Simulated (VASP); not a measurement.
Wanted: the native input for a VASP 6.6.1 run.

* Task: single point
* Functional: PBE
* Potentials or basis: VASP PAW PBE potentials, release 64 (Pd, Co, O)
* Cutoff: 520 eV
* k mesh: 11 × 11 × 11
* Occupations: fermi-dirac, width 0.05 eV
* Spin: no spin polarisation
* Dipole correction: no
* Further INCAR settings: ALGO = Normal; EDIFF = 1e-06; NBANDS = 24

The structure of CoPdO2 lies in POSCAR:

```
CoPdO2
1.0
    1.4316899074      0.8265865534      5.9577715763
   -1.4316899074      0.8265865534      5.9577715763
    0.0000000000     -1.6531731068      5.9577715763
Pd Co O
1 1 2
Direct
    0.0000000000      0.0000000000      0.0000000000
    0.5000000000      0.5000000000      0.5000000000
    0.1124760000      0.1124760000      0.1124760000
    0.8875240000      0.8875240000      0.8875240000
```

The input as run:

INCAR

```
SYSTEM = CoPdO2
ALGO = Normal
EDIFF = 1E-6
ENCUT = 520
GGA = PE
ISIF = 2
ISMEAR = -1
LASPH = .TRUE.
LCHARG = .TRUE.
LELF = .TRUE.
LREAL = .FALSE.
LVHAR = .TRUE.
LWAVE = .FALSE.
NBANDS = 24
NELM = 100
PREC = Accurate
SIGMA = 0.05
```

KPOINTS

```
k-points
0
G
  11 11 11
  0 0 0
```

Potentials or basis: VASP PAW PBE potentials, release 64 (Pd, Co, O).

Launch:

```console
$ cat potpaw_PBE.64/Pd/POTCAR potpaw_PBE.64/Co/POTCAR potpaw_PBE.64/O/POTCAR > POTCAR
$ mpirun -np 1 vasp_std > vasp.out
```

Results of the run:

- Pressure: -1.1 GPa
- Largest force: 0.095 eV/Å

Caveat: an odd number of electrons without spin polarisation forces a metal; a magnetic or distorted state may lie lower; the run has no spin polarisation.

Wall time 14 min on 1 thread of AMD EPYC 7R13 Processor (Zen 3), on a shared host, peak memory 0.39 GiB.
